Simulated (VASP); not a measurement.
Input of a VASP 6.6.1 run:

INCAR

```
ALGO     = Fast           # electronic algorithm
EDIFF    = 1E-6           # SCF threshold, eV
EDIFFG   = -0.01          # ionic threshold
ENCUT    = 600            # plane-wave cutoff, eV
GGA      = PE             # functional
IBRION   = 2              # ionic algorithm
ISIF     = 3              # what is computed and relaxed
ISMEAR   = 0              # smearing method
LASPH    = True           # aspherical terms in the spheres
LCHARG   = False          # write CHGCAR
LREAL    = False          # projectors in reciprocal space
LWAVE    = False          # write WAVECAR
NELM     = 60             # most SCF steps
NSW      = 100            # ionic steps
PREC     = Accurate       # precision mode
SIGMA    = 0.1            # smearing width, eV
```

Contents of KPOINTS:

```
k-points
0
Gamma
  12 12 18
```

The input POSCAR:

```
ZnOs2
1.0
    4.3748250514      0.0000000000      0.0000000000
   -2.1874125257      3.7887096316      0.0000000000
    0.0000000000      0.0000000000      2.6892680181
Zn Os
1 2
Direct
    0.0000000000      0.0000000000      0.0000000000
    0.3333333333      0.6666666667      0.5000000000
    0.6666666667      0.3333333333      0.5000000000
```

Potentials or basis: VASP PAW PBE potentials, release 64 (Zn, Os).

Command:

```sh
$ cat potpaw_PBE.64/Zn/POTCAR potpaw_PBE.64/Os/POTCAR > POTCAR
$ mpirun -np 1 vasp_std > vasp.out
```

Question: What does it give for the relaxed volume?

Answer: 14.84 Å³/atom.

Question: Predict the band gap on the k mesh.

Answer: Zero (bands 14 and 15 overlap by 2.59 eV).

Final structure:
```cif
data_structure
_symmetry_space_group_name_H-M 'P 1'
_symmetry_Int_Tables_number 1
_cell_length_a 4.3661
_cell_length_b 4.3661
_cell_length_c 2.6969
_cell_angle_alpha 90.000
_cell_angle_beta 90.000
_cell_angle_gamma 120.000
_cell_volume 44.52
loop_
_atom_site_label
_atom_site_type_symbol
_atom_site_fract_x
_atom_site_fract_y
_atom_site_fract_z
_atom_site_occupancy
Zn1 Zn 0.00000 0.00000 0.00000 1
Os1 Os 0.33333 0.66667 0.50000 1
Os2 Os 0.66667 0.33333 0.50000 1
```

Caveat: spin-orbit coupling is left out, which moves the levels of the heavy elements.

Cost: the PBE cell relaxation behind this (3 atoms in its input) took 6.7 min of wall time on one MPI rank of Intel Xeon Platinum 8488C (Sapphire Rapids). The host was shared with other jobs.
